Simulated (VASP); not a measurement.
BP (hm.eB), 4 atoms in the cell. Symmetry: Imm2, No. 44, orthorhombic system. Conventional cell: a = 3.156 Å, b = 3.264 Å, c = 4.464 Å, α = 90.00°, β = 90.00°, γ = 90.00°. B (site symmetry mm2) has 4 P at 1.93 to 1.98 Å within 2.6 Å. P (site symmetry mm2) has 4 B at 1.93 to 1.98 Å within 2.6 Å. 

- Program: VASP 6.6.1
- Task: single point
- Functional: PBE
- Potentials or basis: VASP PAW PBE potentials, release 64 (B, P)
- Cutoff: 500 eV
- k mesh: 8 × 6 × 8
- Occupations: gaussian, width 0.02 eV
- Spin: no spin polarisation
- Dipole correction: no
- Further INCAR settings: ALGO = Normal; EDIFF = 1e-06; NBANDS = 16

Potentials or basis: VASP PAW PBE potentials, release 64 (B, P).

Command:

```sh
$ cat potpaw_PBE.64/B/POTCAR potpaw_PBE.64/P/POTCAR > POTCAR
$ mpirun -np 1 vasp_std > vasp.out
```

Hardware: 1 thread of Intel Xeon 8259CL, with other jobs on the host.

**Question.** Estimate the wall time of this run.

**Answer.** It took 78 s on 1 thread of Intel Xeon 8259CL, on a shared host, peak memory 0.19 GiB. Counts: scf iterations 13, k points 100.
